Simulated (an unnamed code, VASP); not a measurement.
## Two plane-wave programs on Bi3Mo

File INCAR:

```
PREC = Accurate ; ENCUT = 600
EDIFF = 1E-6 ; ISMEAR = 0
SIGMA = 0.1 ; LREAL = False
LASPH = True ; NELM = 80
ALGO = Fast ; ISIF = 3
LWAVE = False ; LCHARG = False
GGA = PE ; IBRION = 2
NSW = 90 ; EDIFFG = -0.04
```

Contents of KPOINTS:

```
Automatic mesh
0
Gamma
  4 4 4
```

File POSCAR:

```
Bi3Mo
1.0
    5.0293820400      0.0000000000      0.0000000000
    0.0000000000      5.0293820400      0.0000000000
    0.0000000000      0.0000000000      5.0293820400
Bi Mo
3 1
Direct
    0.0000000000      0.5000000000      0.5000000000
    0.5000000000      0.0000000000      0.5000000000
    0.5000000000      0.5000000000      0.0000000000
    0.0000000000      0.0000000000      0.0000000000
```

Input for the unnamed code:

```yaml
crystal:
  lattice:
    - [5.02938204, 0.0, 0.0]
    - [0.0, 5.02938204, 0.0]
    - [0.0, 0.0, 5.02938204]
  atoms:
    - { symbol: Bi, position: [0.0, 0.5, 0.5] }
    - { symbol: Bi, position: [0.5, 0.0, 0.5] }
    - { symbol: Bi, position: [0.5, 0.5, 0.0] }
    - { symbol: Mo, position: [0.0, 0.0, 0.0] }
basis:
  ecutwfc: 420
kpoints:
  mp_grid: { grid: [4, 4, 4] }
hamiltonian:
  xc: pbe
scf:
  occupations: { method: gaussian, width: 0.1 }
  lower_state_search: "off"
output:
  forces: true
  stress: true
  eigenvalues: true
relax:
  adjacent_minimum: "off"
  f_tol: 0.04
  max_steps: 70
  cell: { stress_tol: 0.4 }
```

Change from the starting cell: species swapped into the Dy3Al type (Pm-3m, No. 221).

Alike in both runs: task relaxation of cell and atoms; functional PBE; k mesh 4 × 4 × 4; occupations gaussian, width 0.1 eV; no spin polarisation.

|  | VASP | unnamed code |
| --- | --- | --- |
| version | VASP 6.6.1 | unnamed code |
| potentials or method | VASP PAW PBE potentials, release 64 (Bi_d, Mo_sv), cutoff 600 eV | scalar-relativistic, plane waves, PAW |
| valence electrons in the cell | 59 | 59 |

```tsv
	VASP	unnamed code	unnamed code less VASP
gap on the k mesh at the Fermi level, each at its own relaxed structure (eV)	none	none	-
relaxed volume (Å³/atom)	26.61	26.60	-0.012
relaxed length of the cell vector where the two differ most in proportion (Å)	4.739	4.739	-0.0007
```

A gap of «none» marks a metal or a gap that the smearing closes.

Spin-orbit coupling is off throughout. Noted on VASP's run: the volume moved by over 15 %.

How long it took:

- unnamed code: 12 s of wall time on 1 thread of an Arm Neoverse V2, started by `dft run input.yaml --threads 1 --pin off --max-ram 2560MiB --backend cpu --events-out ev --progress --plain --runs-dir out`.

Each run was timed once on a host shared with other jobs, which can slow it. The unnamed code's time covers its whole relaxation, of 5 steps. The unnamed code was a development build.
